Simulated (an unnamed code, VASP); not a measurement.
**Al: VASP beside the unnamed code**

```
Al
1.0
     3.91469    0.00000    0.00000
     0.00000    3.91469    0.00000
     0.00000    0.00000    3.91469
Al
3
Direct
  0.50000 0.50000 0.00000
  0.50000 0.00000 0.50000
  0.00000 0.50000 0.50000
```

Alike in both runs: functional PBE; k mesh 10 × 10 × 10; occupations gaussian, width 0.1 eV; no spin polarisation.

The unnamed code relaxed the structure, and its values are those at the end. VASP's run is a single point on that final structure, the one shown.

|  | VASP | unnamed code |
| --- | --- | --- |
| version | VASP 6.6.1 | unnamed code |
| potentials or method | VASP PAW PBE potentials, release 64 (Al), cutoff 520 eV | scalar-relativistic, plane waves, PAW |
| valence electrons in the cell | 9 | 9 |

```tsv
	VASP	unnamed code	unnamed code less VASP
gap on the k mesh at the Fermi level (eV)	none	none	-
pressure (GPa)	0.0	0.0	+0.03
```

A gap of «none» marks a metal or a gap that the smearing closes.

How long it took:

|  | VASP | unnamed code |
| --- | --- | --- |
| wall time | not given | 2.3 s |
| run on | 1 core | 2 threads |
| processor | Intel Xeon 8259CL | Intel Xeon Platinum 8488C (Sapphire Rapids) |
| launch command | `mpirun -np 1 vasp_std > vasp.out` | `dft run input.yaml --threads 2 --pin off --max-ram 5120MiB --backend cpu --events-out ev --progress --plain --runs-dir out` |

Each run was timed once on a host shared with other jobs, which can slow it. The unnamed code's time covers its whole relaxation, of 3 steps. The unnamed code was a development build.
